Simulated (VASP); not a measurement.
A run of VASP 6.6.1:

File INCAR:

```
PREC     = Accurate       # precision mode
ENCUT    = 500            # plane-wave cutoff, eV
EDIFF    = 1E-6           # SCF threshold, eV
ISMEAR   = 0              # smearing method
SIGMA    = 0.2            # smearing width, eV
LREAL    = False          # projectors in reciprocal space
LASPH    = True           # aspherical terms in the spheres
NELM     = 120            # most SCF steps
ALGO     = Normal         # electronic algorithm
ISIF     = 2              # what is computed and relaxed
LWAVE    = False          # write WAVECAR
LCHARG   = False          # write CHGCAR
GGA      = PE             # functional
NBANDS   = 42             # bands
GGA_COMPAT= False
```

File KPOINTS:

```
regular mesh
0
Gamma
  3 3 3
```

The input POSCAR:

```
SiSbSe
1.0
    6.6138705766      0.0000000000      0.0000000000
    0.0000000000      6.6138705766      0.0000000000
    0.0000000000      0.0000000000      6.6138705766
Si Sb Se
4 4 4
Direct
    0.5006990533      0.4993009467     -0.0006990533
   -0.0006990533      0.5006990533      0.4993009467
    0.0006990533      0.0006990533      0.0006990533
    0.4993009467     -0.0006990533      0.5006990533
    0.1167358707      0.8832641293      0.3832641293
    0.3832641293      0.1167358707      0.8832641293
    0.6167358707      0.6167358707      0.6167358707
    0.8832641293      0.3832641293      0.1167358707
    0.8856554864      0.1143445136      0.6143445136
    0.6143445136      0.8856554864      0.1143445136
    0.3856554864      0.3856554864      0.3856554864
    0.1143445136      0.6143445136      0.8856554864
```

Potentials or basis: VASP PAW PBE potentials, release 64 (Si, Sb, Se).

The run is started by

```console
$ cat potpaw_PBE.64/Si/POTCAR potpaw_PBE.64/Sb/POTCAR potpaw_PBE.64/Se/POTCAR > POTCAR
$ mpirun -np 1 vasp_std > vasp.out
```

Hardware: 1 thread of Intel Xeon 8481C, on a shared host.

**Question.** How long does it take, and how much memory?

**Answer.** It took 82 s on 1 thread of Intel Xeon 8481C (shared host), peak memory 0.33 GiB. Counts: scf iterations 13, k points 4.
